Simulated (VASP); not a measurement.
Input of a VASP 6.6.1 run:

The input INCAR:

```
PREC = Accurate
ENCUT = 500
EDIFF = 1E-6
ISMEAR = 0
SIGMA = 0.02
LREAL = False
LASPH = True
NELM = 120
ALGO = Normal
ISIF = 2
LWAVE = False
LCHARG = False
GGA = PE
NBANDS = 15
GGA_COMPAT = False
```

Contents of KPOINTS:

```
regular mesh
0
Gamma
  6 6 6
```

POSCAR

```
KCl
1.0
    0.0000000000      3.1923129451      3.1923129451
    3.1923129451      0.0000000000      3.1923129451
    3.1923129451      3.1923129451      0.0000000000
K Cl
1 1
Direct
    0.0000000000      0.0000000000      0.0000000000
    0.5000000000      0.5000000000      0.5000000000
```

Potentials or basis: VASP PAW PBE potentials, release 64 (K_sv, Cl).

Command:

```bash
$ cat potpaw_PBE.64/K_sv/POTCAR potpaw_PBE.64/Cl/POTCAR > POTCAR
$ mpirun -np 1 vasp_std > vasp.out
```

(1) What does it give for the pressure?

(2) Predict the band gap on the k mesh.

Answers

(1) 0.0 GPa.

(2) 5.04 eV, direct.

Time and hardware: the PBE single point behind this (2 atoms in its input) took 16 s on one MPI rank of Intel Xeon Platinum 8488C (Sapphire Rapids). The host was shared with other jobs.
